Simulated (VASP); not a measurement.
# Sb (P6_3/mmc) in VASP: a series of runs

The runs below take Sb through single point, relaxation of cell and atoms, with r2SCAN.

Everything below comes from runs of VASP 6.6.1. Logs are shortened: lines on timing, memory, paths and dates and some standing lists are left out, and cuts for length are marked.

## 1. The cell of the first run

The structure is hexagonal, space group P6_3/mmc (No. 194). Conventional cell: a = 3.329 Å, b = 3.329 Å, c = 11.293 Å, α = 90.00°, β = 90.00°, γ = 120.00°. Sb (site symmetry -3m) has 12 Sb at 3.33 to 3.42 Å within 4.4 Å. Sb (site symmetry -6m2) has 12 Sb at 3.33 to 3.42 Å within 4.4 Å.

This isn't the form of Sb at room conditions, which is rhombohedral.

## 2. Single point, r2SCAN

POSCAR

```
Sb
1.0
    3.3287175212      0.0000000000      0.0000000000
   -1.6643587606      2.8827539353      0.0000000000
    0.0000000000      0.0000000000     11.2932356650
Sb
4
Direct
    0.0000000000      0.0000000000      0.0000000000
    0.0000000000      0.0000000000      0.5000000000
    0.3333333333      0.6666666667      0.7500000000
    0.6666666667      0.3333333333      0.2500000000
```

INCAR.step1

```
PREC     = Accurate       # precision mode
ENCUT    = 520            # plane-wave cutoff, eV
ISMEAR   = 0              # smearing method
SIGMA    = 0.1            # smearing width, eV
LREAL    = F              # projectors in reciprocal space
LASPH    = T              # aspherical terms in the spheres
NELM     = 60             # most SCF steps
NBANDS   = 18             # bands
GGA      = PE             # functional
ALGO     = Normal         # electronic algorithm
EDIFF    = 1E-4           # SCF threshold, eV
LWAVE    = T              # write WAVECAR
LCHARG   = F              # write CHGCAR
```

INCAR.step2

```
PREC     = Accurate       # precision mode
ENCUT    = 520            # plane-wave cutoff, eV
EDIFF    = 1E-7           # SCF threshold, eV
ISMEAR   = 0              # smearing method
SIGMA    = 0.1            # smearing width, eV
LREAL    = F              # projectors in reciprocal space
LASPH    = T              # aspherical terms in the spheres
NELM     = 60             # most SCF steps
ALGO     = Normal         # electronic algorithm
ISIF     = 2              # what is computed and relaxed
LWAVE    = F              # write WAVECAR
LCHARG   = T              # write CHGCAR
METAGGA  = R2SCAN         # meta-GGA
LMIXTAU  = T            
LELF     = T              # ELF
LVHAR    = T            
NBANDS   = 18             # bands
ISTART   = 1
```

KPOINTS

```
regular mesh
0
Gamma
  6 6 2
```

Potentials or basis: VASP PAW PBE potentials, release 64 (Sb).

Started as:

```bash
> cat potpaw_PBE.64/Sb/POTCAR > POTCAR
> cp INCAR.step1 INCAR
> mpirun -np 1 vasp_std > vasp.out
> cp INCAR.step2 INCAR
> mpirun -np 1 vasp_std > vasp.out
```

OUTCAR:

```text
PREC = Accurate
   ENCUT = 520
   EDIFF = 1E-7
   ISMEAR = 0
   LREAL = F
   LASPH = T
   NELM = 60
   ISIF = 2
   METAGGA = R2SCAN
   ISTART = 1

 ion  position               nearest neighbor table
   1  0.000  0.000  0.000-   3 3.42   4 3.42   3 3.42   4 3.42   4 3.42   3 3.42
   2  0.000  0.000  0.500-   3 3.42   4 3.42   3 3.42   4 3.42   4 3.42   3 3.42
   3  0.333  0.667  0.750-   1 3.42   2 3.42   1 3.42   2 3.42   1 3.42   2 3.42
   4  0.667  0.333  0.250-   1 3.42   2 3.42   1 3.42   2 3.42   1 3.42   2 3.42

  LATTYP: Found a hexagonal cell.
 ALAT       =     3.3287175212
 C/A-ratio  =     3.3926686759

  Lattice vectors:

 A1 = (   3.3287175212,   0.0000000000,   0.0000000000)
 A2 = (  -1.6643587606,   2.8827539353,   0.0000000000)
 A3 = (   0.0000000000,   0.0000000000,  11.2932356650)

Analysis of symmetry for initial positions (statically):
=====================================================================
 Subroutine PRICEL returns:
 Original cell was already a primitive cell.

 Routine SETGRP: Setting up the symmetry group for a
 hexagonal supercell.

 Subroutine GETGRP returns: Found 24 space group operations
 (whereof 12 operations were pure point group operations)
 out of a pool of 24 trial point group operations.

The static configuration has the point symmetry D_3d.
 The point group associated with its full space group is D_6h.

Analysis of symmetry for dynamics (positions and initial velocities):
=====================================================================
 Subroutine PRICEL returns:
 Original cell was already a primitive cell.

 Routine SETGRP: Setting up the symmetry group for a
 hexagonal supercell.

 Subroutine GETGRP returns: Found 24 space group operations
 (whereof 12 operations were pure point group operations)
 out of a pool of 24 trial point group operations.

The dynamic configuration has the point symmetry D_3d.
 The point group associated with its full space group is D_6h.

 Subroutine INISYM returns: Found 24 space group operations
 (whereof 12 operations are pure point group operations),
 and found     1 'primitive' translations

[... 83 lines left out ...]
   LSORBIT =      F    spin-orbit coupling
   LASPH  =      T    aspherical Exc in radial PAW
   ENCUT  =  520.0 eV  38.22 Ry    6.18 a.u.   6.19  6.19 21.00*2*pi/ulx,y,z
   NELM   =     60;   NELMIN=  2; NELMDL=  0     # of ELM steps
   EDIFF  = 0.1E-06   stopping-criterion for ELM
   LREAL  =      F    real-space projection
   EDIFFG = 0.1E-05   stopping-criterion for IOM
   NSW    =      0    number of steps for IOM
   IBRION =     -1    ionic relax: 0-MD 1-quasi-New 2-CG
   NFREE  =      0    steps in history (QN), initial steepest desc. (CG)
   ISIF   =      2    stress and relaxation
   ISYM   =      2    0-nonsym 1-usesym 2-fastsym
   POTIM  = 0.5000    time-step for ionic-motion
   TEBEG  =    0.0;   TEEND  =   0.0 temperature during run
   PSTRESS=    0.0 pullay stress
   NELECT =      20.0000    total number of electrons
   NUPDOWN=      -1.0000    fix difference up-down
   EMIN   =  10.00;   EMAX   =-10.00  energy-range for DOS
   EFERMI =   0.00;   METHOD = LEGACY
   ISMEAR =     0;   SIGMA  =   0.10  broadening in eV -4-tet -1-fermi 0-gaus
   EFERMI_NEDOS =   21; number of points for ismear=-14 and -15
   IALGO  =     38    algorithm
   IMIX   =      4    mixing-type and parameters
     AMIX     =   0.40;   BMIX     =  1.00
     AMIX_MAG =   1.60;   BMIX_MAG =  1.00
  volume/ion in A,a.u.               =      27.09       182.83
  Fermi-wavevector in a.u.,A,eV,Ry     =   0.932074  1.761365 11.820231  0.868762
  Thomas-Fermi vector in A             =   2.058634
   LORBIT       =      0    0 simple, 1 ext, 2 COOP (PROOUT), +10 PAW based schemes
   METAGGA = R2SCAN    functional components
   LHFCALC =     F    Hartree Fock is set to
   AEXX    =    0.0000 exact exchange contribution
   IVDW    =     0    specifies the selected vdW correction
   LEPSILON=     F    determine dielectric tensor
   LRPA    =     F    only Hartree local field effects (RPA)
 non-spin polarized calculation
 Gauss-broadening in eV      SIGMA  =   0.10
  energy-cutoff  :      520.00
  volume of cell :      108.37
 maximum number of plane-waves:      2936
 NGX is ok and might be reduce to    28

 number of electron      20.0000000 magnetization

 Free energy of the ion-electron system (eV)
  ---------------------------------------------------
  ext. energy  EPLUGINS =         0.00000000
  ---------------------------------------------------
  free energy    TOTEN  =      -101.28278006 eV

  energy without entropy =     -101.27620735  energy(sigma->0) =     -101.27949370

 E-fermi :   8.1631     XC(G=0): -10.7979

 val. band max:        8.1459479665   @ k =   0.1667   0.1667   0.0000
 cond. band min:       8.7084587899   @ k =   0.3333   0.0000   0.0000
 fundamental gap:      0.5625108233
 Fermi energy:         8.1631393128

 k-point     1 :       0.0000    0.0000    0.0000
  band No.  band energies     occupation
      1      -5.1484      2.00000
      2      -3.9761      2.00000
      3      -3.9143      2.00000
      4      -1.5426      2.00000
      5       2.2305      2.00000
      6       7.1059      2.00000
[... 271 lines left out ...]
      5       3.8464      2.00000
      6       3.8464      2.00000
[... 10 lines left out ...]
     17      13.5172      0.00000
     18      13.5172      0.00000

------------------------ aborting loop because EDIFF is reached ----------------------------------------

  FORCE on cell =-STRESS in cart. coord.  units (eV):
  Direction    XX          YY          ZZ          XY          YZ          ZX
  --------------------------------------------------------------------------------------
  -------------------------------------------------------------------------------------
  Total        0.0028588      0.0028588     -0.1802079     -0.0000000     -0.0000000      0.0000000
  in kB        0.0422665      0.0422665     -2.6642901     -0.0000000     -0.0000000      0.0000000
  external PRESSURE =      -0.8599190 kB  Pullay stress =       0.0000000 kB

 VOLUME and BASIS-vectors are now :
 -----------------------------------------------------------------------------
  energy-cutoff  :      520.00
  volume of cell :      108.37
      direct lattice vectors                 reciprocal lattice vectors
     3.328717521  0.000000000  0.000000000     0.300415999  0.173445258  0.000000000
    -1.664358761  2.882753935  0.000000000     0.000000000  0.346890516  0.000000000
     0.000000000  0.000000000 11.293235665     0.000000000  0.000000000  0.088548582

 POSITION                                       TOTAL-FORCE (eV/Angst)
 -----------------------------------------------------------------------------------
      0.00000      0.00000      0.00000         0.000000      0.000000     -0.000000
      0.00000      0.00000      5.64662         0.000000      0.000000     -0.000000
     -0.00000      1.92184      8.46993         0.000000      0.000000     -0.000000
      1.66436      0.96092      2.82331        -0.000000      0.000000      0.000000
 -----------------------------------------------------------------------------------
    total drift:                               -0.000000     -0.000000     -0.000000

  FREE ENERGIE OF THE ION-ELECTRON SYSTEM (eV)
  ---------------------------------------------------
  free  energy   TOTEN  =      -101.2827800604 eV

  energy  without entropy=     -101.2762073465  energy(sigma->0) =     -101.27949370
```

OUTCAR.step1:

```text
PREC = Accurate
   ENCUT = 520
   ISMEAR = 0
   LREAL = F
[... 513 lines left out ...]
      0.00000      0.00000      0.00000         0.000000      0.000000      0.000000
      0.00000      0.00000      5.64662         0.000000      0.000000      0.000000
     -0.00000      1.92184      8.46993        -0.000000      0.000000     -0.000000
      1.66436      0.96092      2.82331         0.000000     -0.000000      0.000000
 -----------------------------------------------------------------------------------
    total drift:                               -0.000000     -0.000000      0.000000

  FREE ENERGIE OF THE ION-ELECTRON SYSTEM (eV)
  ---------------------------------------------------
  free  energy   TOTEN  =       -15.6194991795 eV

  energy  without entropy=      -15.6144899114  energy(sigma->0) =      -15.61699455
```

It took 54 s on 1 thread of Intel Xeon 6975P-C (Granite Rapids), shared host; peak memory 0.26 GiB.

What came out:

```
Free energy            : -101.2828 eV
Pressure               : -0.1 GPa
Band gap on the k mesh : zero (bands 10 and 11 overlap by 7.69 eV)
```

Stress tensor (GPa, compression positive):
```
 0.00  0.00  0.00
 0.00  0.00  0.00
 0.00  0.00 -0.27
```

Caveat: the k points lie up to 0.36 Å⁻¹ apart, too coarse for converged energies and pressures of a metal; the PAW data sets were made with another functional, which shifts forces and pressure a little; spin-orbit coupling is left out, which moves the levels of the heavy elements.

## 3. Single point, r2SCAN

This run uses another cell than the first one, of 32.00 Å³/atom.

POSCAR

```
Sb
1.0
    3.5783976496      0.0000000000      0.0000000000
   -1.7891988248      3.0989832694      0.0000000000
    0.0000000000      0.0000000000     11.5410386985
Sb
4
Direct
    0.0000000000      0.0000000000      0.0000000000
    0.0000000000      0.0000000000      0.5000000000
    0.3333333333      0.6666666667      0.7500000000
    0.6666666667      0.3333333333      0.2500000000
```

INCAR.step1

```
SYSTEM = Sb
ALGO     = Normal         ! electronic algorithm
EDIFF    = 1E-4           ! SCF threshold, eV
ENCUT    = 520            ! plane-wave cutoff, eV
GGA      = PE             ! functional
ISMEAR   = 0              ! smearing method
LASPH    = .TRUE.         ! aspherical terms in the spheres
LCHARG   = .FALSE.        ! write CHGCAR
LREAL    = .FALSE.        ! projectors in reciprocal space
LWAVE    = .TRUE.         ! write WAVECAR
NBANDS   = 18             ! bands
NELM     = 100            ! most SCF steps
PREC     = Accurate       ! precision mode
SIGMA    = 0.1            ! smearing width, eV
```

INCAR.step2

```
SYSTEM = Sb
ALGO     = Normal         ! electronic algorithm
EDIFF    = 1E-6           ! SCF threshold, eV
ENCUT    = 520            ! plane-wave cutoff, eV
ISIF     = 2              ! what is computed and relaxed
ISMEAR   = 0              ! smearing method
ISTART   = 1            
LASPH    = .TRUE.         ! aspherical terms in the spheres
LCHARG   = .TRUE.         ! write CHGCAR
LELF     = .TRUE.         ! ELF
LMIXTAU  = .TRUE.       
LREAL    = .FALSE.        ! projectors in reciprocal space
LVHAR    = .TRUE.       
LWAVE    = .FALSE.        ! write WAVECAR
METAGGA  = R2SCAN         ! meta-GGA
NBANDS   = 18             ! bands
NELM     = 100            ! most SCF steps
PREC     = Accurate       ! precision mode
SIGMA    = 0.1            ! smearing width, eV
```

KPOINTS

```
k-points
0
G
  6 6 2
  0 0 0
```

Potentials or basis: VASP PAW PBE potentials, release 64 (Sb).

Started as:

```bash
> cat potpaw_PBE.64/Sb/POTCAR > POTCAR
> cp INCAR.step1 INCAR
> mpirun -np 1 vasp_std > vasp.out
> cp INCAR.step2 INCAR
> mpirun -np 1 vasp_std > vasp.out
```

Wall time 64 s (1 thread of Intel Xeon 6975P-C (Granite Rapids), shared host); peak memory 0.27 GiB.

Results (log left out):

* Free energy: -100.7027 eV
* Pressure: -7.2 GPa
* Band gap on the k mesh: zero (bands 10 and 11 overlap by 5.64 eV)

Stress tensor (GPa, compression positive):
```
-8.33  0.00  0.00
 0.00 -8.33  0.00
 0.00  0.00 -5.01
```

Levels at points of the mesh, in eV from the Fermi level:
```csv
k point,band 8,band 9,band 10,band 11,band 12,band 13
"(0.00, 0.00, 0.00)",3.02,3.02,3.64,3.64,3.67,3.67
"(0.50, 0.00, 0.00)",-2.91,-1.33,-0.62,0.39,1.43,1.51
"(0.00, 0.00, 0.50)",2.73,3.19,3.19,3.19,3.19,4.20
"(0.50, 0.00, 0.50)",-3.72,-0.13,-0.13,0.67,0.67,1.25
```

Caveat: the cell stands under tension; the PAW data sets were made with another functional, which shifts forces and pressure a little; spin-orbit coupling is left out, which moves the levels of the heavy elements.

[end of part 1 of 2]

The gap in the log of VASP goes by the Fermi energy; the results here count the filled bands.